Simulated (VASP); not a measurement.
# AgCl (Fm-3m) in VASP: single point with r2SCAN

Aim: the single point of AgCl with r2SCAN.

Everything below comes from runs of VASP 6.6.1. Logs are shortened: lines on timing, memory, paths and dates and some standing lists are left out, and cuts for length are marked.

### 1 The cell of the first run

Symmetry: Fm-3m, No. 225, cubic system. Conventional cell: a = 5.546 Å, b = 5.546 Å, c = 5.546 Å, α = 90.00°, β = 90.00°, γ = 90.00°. Within 3.7 Å of Ag (site symmetry m-3m) lie 6 Cl at 2.77 Å. Cl (site symmetry m-3m) has 6 Ag at 2.77 Å within 3.7 Å.

### 2 Single point, r2SCAN

The input, POSCAR:

```
AgCl
1.0
    0.0000000000      2.7731141581      2.7731141581
    2.7731141581      0.0000000000      2.7731141581
    2.7731141581      2.7731141581      0.0000000000
Ag Cl
1 1
Direct
    0.0000000000      0.0000000000      0.0000000000
    0.5000000000      0.5000000000      0.5000000000
```

The input, INCAR.step1:

```
PREC = Accurate ; ENCUT = 550
ISMEAR = 0 ; SIGMA = 0.02
LREAL = F ; LASPH = T
NELM = 120 ; NBANDS = 16
GGA = PE ; ALGO = Normal
EDIFF = 1E-5 ; LWAVE = T
LCHARG = F ; GGA_COMPAT = F
```

The input, INCAR.step2:

```
PREC = Accurate ; ENCUT = 550
EDIFF = 1E-6 ; ISMEAR = 0
SIGMA = 0.02 ; LREAL = F
LASPH = T ; NELM = 120
ALGO = Normal ; ISIF = 2
LWAVE = F ; LCHARG = T
METAGGA = R2SCAN ; LMIXTAU = T
LELF = T ; LVHAR = T
NBANDS = 16 ; ISTART = 1
GGA_COMPAT = F
```

The input, KPOINTS:

```
Automatic mesh
0
Gamma
  8 8 8
```

Potentials or basis: VASP PAW PBE potentials, release 64 (Ag, Cl).

Launch:

```bash
$ cat potpaw_PBE.64/Ag/POTCAR potpaw_PBE.64/Cl/POTCAR > POTCAR
$ cp INCAR.step1 INCAR
$ mpirun -np 1 vasp_std > vasp.out
$ cp INCAR.step2 INCAR
$ mpirun -np 1 vasp_std > vasp.out
```

OUTCAR:

```text
PREC = Accurate
   ENCUT = 550
   EDIFF = 1E-6
   ISMEAR = 0
   LREAL = F
   LASPH = T
   NELM = 120
   ISIF = 2
   METAGGA = R2SCAN
   ISTART = 1

 ion  position               nearest neighbor table
   1  0.000  0.000  0.000-   2 2.77   2 2.77   2 2.77   2 2.77   2 2.77   2 2.77
   2  0.500  0.500  0.500-   1 2.77   1 2.77   1 2.77   1 2.77   1 2.77   1 2.77

  LATTYP: Found a face centered cubic cell.
 ALAT       =     5.5462283162

  Lattice vectors:

 A1 = (   0.0000000000,   2.7731141581,   2.7731141581)
 A2 = (   2.7731141581,   0.0000000000,   2.7731141581)
 A3 = (   2.7731141581,   2.7731141581,   0.0000000000)

Analysis of symmetry for initial positions (statically):
=====================================================================
 Subroutine PRICEL returns:
 Original cell was already a primitive cell.

 Routine SETGRP: Setting up the symmetry group for a
 face centered cubic supercell.

 Subroutine GETGRP returns: Found 48 space group operations
 (whereof 48 operations were pure point group operations)
 out of a pool of 48 trial point group operations.

The static configuration has the point symmetry O_h .

Analysis of symmetry for dynamics (positions and initial velocities):
=====================================================================
 Subroutine PRICEL returns:
 Original cell was already a primitive cell.

 Routine SETGRP: Setting up the symmetry group for a
 face centered cubic supercell.

 Subroutine GETGRP returns: Found 48 space group operations
 (whereof 48 operations were pure point group operations)
 out of a pool of 48 trial point group operations.

The dynamic configuration has the point symmetry O_h .

 Subroutine INISYM returns: Found 48 space group operations
 (whereof 48 operations are pure point group operations),
 and found     1 'primitive' translations

----------------------------------------------------------------------------------------

                                     Primitive cell

  volume of cell :      42.6514

  direct lattice vectors                    reciprocal lattice vectors
     0.000000000  2.773114158  2.773114158    -0.180302711  0.180302711  0.180302711
     2.773114158  0.000000000  2.773114158     0.180302711 -0.180302711  0.180302711
     2.773114158  2.773114158  0.000000000     0.180302711  0.180302711 -0.180302711

  length of vectors
     3.921775652  3.921775652  3.921775652     0.312293456  0.312293456  0.312293456

  position of ions in fractional coordinates (direct lattice)
     0.000000000  0.000000000  0.000000000
     0.500000000  0.500000000  0.500000000

  ion indices of the primitive-cell ions
   primitive index   ion index
                 1           1
                 2           2

----------------------------------------------------------------------------------------

 KPOINTS: Automatic mesh

Automatic generation of k-mesh.
 Grid dimensions read from file:
 generate k-points for:    8    8    8

 Generating k-lattice:

  Cartesian coordinates                     Fractional coordinates (reciprocal lattice)
    -0.022537839  0.022537839  0.022537839     0.125000000  0.000000000  0.000000000
     0.022537839 -0.022537839  0.022537839     0.000000000  0.125000000  0.000000000
     0.022537839  0.022537839 -0.022537839     0.000000000  0.000000000  0.125000000

  Length of vectors
     0.039036682  0.039036682  0.039036682

  Shift w.r.t. Gamma in fractional coordinates (k-lattice)
     0.000000000  0.000000000  0.000000000

 Subroutine IBZKPT returns following result:
 ===========================================

 Found     29 irreducible k-points:

 Following reciprocal coordinates:
            Coordinates               Weight
  0.000000  0.000000  0.000000      1.000000
  0.125000  0.000000  0.000000      8.000000
  0.250000  0.000000  0.000000      8.000000
  0.375000  0.000000  0.000000      8.000000
  0.500000  0.000000  0.000000      4.000000
  0.125000  0.125000  0.000000      6.000000
[... 16 lines left out ...]
  0.500000  0.250000  0.125000     48.000000
 -0.375000  0.250000  0.125000     24.000000
 [... further k-points ...]
   k-points           NKPTS =     29   k-points in BZ     NKDIM =     29   number of bands    NBANDS=     16
   number of dos      NEDOS =    301   number of ions     NIONS =      2
   total plane-waves  NPLWV =  27000
   dimension x,y,z NGX =    30 NGY =   30 NGZ =   30
   dimension x,y,z NGXF=    60 NGYF=   60 NGZF=   60
   ions per type =               1   1
   NGX,Y,Z   is equivalent  to a cutoff of  12.72, 12.72, 12.72 a.u.
   NGXF,Y,Z  is equivalent  to a cutoff of  25.43, 25.43, 25.43 a.u.
 SYSTEM =  unknown system
   PREC   = accura    normal or accurate (medium, high low for compatibility)
   ISTART =      1    job   : 0-new  1-cont  2-samecut
   ICHARG =      0    charge: 1-file 2-atom 10-const
   ISPIN  =      1    spin polarized calculation?
   LNONCOLLINEAR =      F non collinear calculations
   LSORBIT =      F    spin-orbit coupling
   LASPH  =      T    aspherical Exc in radial PAW
   ENCUT  =  550.0 eV  40.42 Ry    6.36 a.u.   7.50  7.50  7.50*2*pi/ulx,y,z
   NELM   =    120;   NELMIN=  2; NELMDL=  0     # of ELM steps
   EDIFF  = 0.1E-05   stopping-criterion for ELM
   LREAL  =      F    real-space projection
   EDIFFG = 0.1E-04   stopping-criterion for IOM
   NSW    =      0    number of steps for IOM
   IBRION =     -1    ionic relax: 0-MD 1-quasi-New 2-CG
   NFREE  =      0    steps in history (QN), initial steepest desc. (CG)
   ISIF   =      2    stress and relaxation
   ISYM   =      2    0-nonsym 1-usesym 2-fastsym
   POTIM  = 0.5000    time-step for ionic-motion
   TEBEG  =    0.0;   TEEND  =   0.0 temperature during run
   PSTRESS=    0.0 pullay stress
   NELECT =      18.0000    total number of electrons
   NUPDOWN=      -1.0000    fix difference up-down
   EMIN   =  10.00;   EMAX   =-10.00  energy-range for DOS
   EFERMI =   0.00;   METHOD = LEGACY
   ISMEAR =     0;   SIGMA  =   0.02  broadening in eV -4-tet -1-fermi 0-gaus
   EFERMI_NEDOS =   21; number of points for ismear=-14 and -15
   IALGO  =     38    algorithm
   IMIX   =      4    mixing-type and parameters
     AMIX     =   0.40;   BMIX     =  1.00
     AMIX_MAG =   1.60;   BMIX_MAG =  1.00
  volume/ion in A,a.u.               =      21.33       143.91
  Fermi-wavevector in a.u.,A,eV,Ry     =   1.227970  2.320528 20.516381  1.507911
  Thomas-Fermi vector in A             =   2.362914
   LORBIT       =      0    0 simple, 1 ext, 2 COOP (PROOUT), +10 PAW based schemes
   METAGGA = R2SCAN    functional components
   LHFCALC =     F    Hartree Fock is set to
   AEXX    =    0.0000 exact exchange contribution
   IVDW    =     0    specifies the selected vdW correction
   LEPSILON=     F    determine dielectric tensor
   LRPA    =     F    only Hartree local field effects (RPA)
 non-spin polarized calculation
 Gauss-broadening in eV      SIGMA  =   0.02
  energy-cutoff  :      550.00
  volume of cell :       42.65
 maximum number of plane-waves:      1283
 NGX is ok and might be reduce to    30

 number of electron      18.0000005 magnetization

 Free energy of the ion-electron system (eV)
  ---------------------------------------------------
  ext. energy  EPLUGINS =         0.00000000
  ---------------------------------------------------
  free energy    TOTEN  =       -28.64331970 eV

  energy without entropy =      -28.64331970  energy(sigma->0) =      -28.64331970

 E-fermi :   3.6668     XC(G=0): -10.5081

 val. band max:        3.5370575413   @ k =   0.5000   0.0000   0.0000
 cond. band min:       4.9600813512   @ k =   0.0000   0.0000   0.0000
 fundamental gap:      1.4230238099
 Fermi energy:         3.6667704573

 k-point     1 :       0.0000    0.0000    0.0000
  band No.  band energies     occupation
      1     -12.2761      2.00000
      2       1.0921      2.00000
      3       1.0921      2.00000
      4       1.0921      2.00000
      5       1.1048      2.00000
      6       1.1048      2.00000
[... 8 lines left out ...]
     15      17.7510      0.00000
     16      17.7510      0.00000

 k-point     2 :       0.1250    0.0000    0.0000
  band No.  band energies     occupation
      1     -12.2166      2.00000
      2       0.3117      2.00000
      3       0.3697      2.00000
      4       0.3697      2.00000
      5       1.1593      2.00000
      6       1.1593      2.00000
[... 8 lines left out ...]
     15      16.2491      0.00000
     16      16.8925      0.00000

 k-point     3 :       0.2500    0.0000    0.0000
  band No.  band energies     occupation
      1     -12.0671      2.00000
      2      -0.7214      2.00000
      3      -0.2237      2.00000
      4      -0.2237      2.00000
      5       1.2832      2.00000
      6       1.2832      2.00000
[... 8 lines left out ...]
     15      16.4157      0.00000
     16      16.7447      0.00000

 k-point     4 :       0.3750    0.0000    0.0000
  band No.  band energies     occupation
      1     -11.9086      2.00000
      2      -1.5072      2.00000
      3      -0.6020      2.00000
      4      -0.6020      2.00000
      5       1.4116      2.00000
      6       1.4116      2.00000
[... 8 lines left out ...]
     15      17.3111      0.00000
     16      17.3111      0.00000
[... 324 lines left out ...]
 k-point    22 :       0.3750    0.2500    0.1250
  band No.  band energies     occupation
      1     -11.9761      2.00000
      2      -1.1202      2.00000
      3      -0.3106      2.00000
      4       0.0677      2.00000
      5       1.1917      2.00000
      6       1.4041      2.00000
[... 8 lines left out ...]
     15      18.3579      0.00000
     16      19.7039      0.00000

 k-point    23 :       0.5000    0.2500    0.1250
  band No.  band energies     occupation
      1     -11.8632      2.00000
      2      -1.3253      2.00000
      3      -0.6133      2.00000
      4      -0.3472      2.00000
      5       1.3138      2.00000
      6       1.4767      2.00000
[... 8 lines left out ...]
     15      18.6147      0.00000
     16      19.4512      0.00000

 k-point    24 :      -0.3750    0.2500    0.1250
  band No.  band energies     occupation
      1     -11.8151      2.00000
      2      -1.3831      2.00000
      3      -0.6614      2.00000
      4      -0.6171      2.00000
      5       1.4031      2.00000
      6       1.4681      2.00000
[... 8 lines left out ...]
     15      17.7561      0.00000
     16      19.2271      0.00000

 [... further k-points ...]

------------------------ aborting loop because EDIFF is reached ----------------------------------------

  FORCE on cell =-STRESS in cart. coord.  units (eV):
  Direction    XX          YY          ZZ          XY          YZ          ZX
  --------------------------------------------------------------------------------------
  -------------------------------------------------------------------------------------
  Total       -0.0270552     -0.0270552     -0.0270552      0.0000000      0.0000000      0.0000000
  in kB       -1.0163158     -1.0163158     -1.0163158      0.0000000      0.0000000      0.0000000
  external PRESSURE =      -1.0163158 kB  Pullay stress =       0.0000000 kB

 VOLUME and BASIS-vectors are now :
 -----------------------------------------------------------------------------
  energy-cutoff  :      550.00
  volume of cell :       42.65
      direct lattice vectors                 reciprocal lattice vectors
     0.000000000  2.773114158  2.773114158    -0.180302711  0.180302711  0.180302711
     2.773114158  0.000000000  2.773114158     0.180302711 -0.180302711  0.180302711
     2.773114158  2.773114158  0.000000000     0.180302711  0.180302711 -0.180302711

 POSITION                                       TOTAL-FORCE (eV/Angst)
 -----------------------------------------------------------------------------------
      0.00000      0.00000      0.00000         0.000000      0.000000      0.000000
      2.77311      2.77311      2.77311         0.000000      0.000000      0.000000
 -----------------------------------------------------------------------------------
    total drift:                               -0.000000      0.000000      0.000000

  FREE ENERGIE OF THE ION-ELECTRON SYSTEM (eV)
  ---------------------------------------------------
  free  energy   TOTEN  =       -28.6433196988 eV

  energy  without entropy=      -28.6433196988  energy(sigma->0) =      -28.64331970
```

Run time: 84 s. Hardware: 1 thread of Intel Xeon 8481C, shared host; peak memory 0.18 GiB.

What came out:

| Quantity | Value |
| --- | --- |
| Free energy | -28.6433 eV |
| Pressure | -0.1 GPa |
| Band gap on the k mesh | 1.42 eV (least direct gap 3.70 eV) |

Levels at points of the mesh, in eV from the valence-band top:
| k point | band 5 | band 6 | band 7 | band 8 | band 9 | band 10 | band 11 | band 12 | band 13 | band 14 |
| --- | --- | --- | --- | --- | --- | --- | --- | --- | --- | --- |
| (0.00, 0.00, 0.00) | -2.43 | -2.43 | -2.43 | -2.38 | -2.38 | 1.42 | 11.34 | 11.34 | 11.34 | 12.77 |
| (0.50, 0.00, 0.00) | -2.07 | -2.07 | -1.75 | 0.00 | 0.00 | 4.71 | 7.16 | 8.27 | 8.27 | 14.09 |
| (0.50, 0.50, 0.00) | -2.75 | -2.20 | -1.95 | -1.95 | -1.84 | 2.93 | 8.35 | 9.24 | 12.34 | 12.34 |

Caveat: the PAW data sets were made with another functional, which shifts forces and pressure a little. A k mesh can miss the band edges.
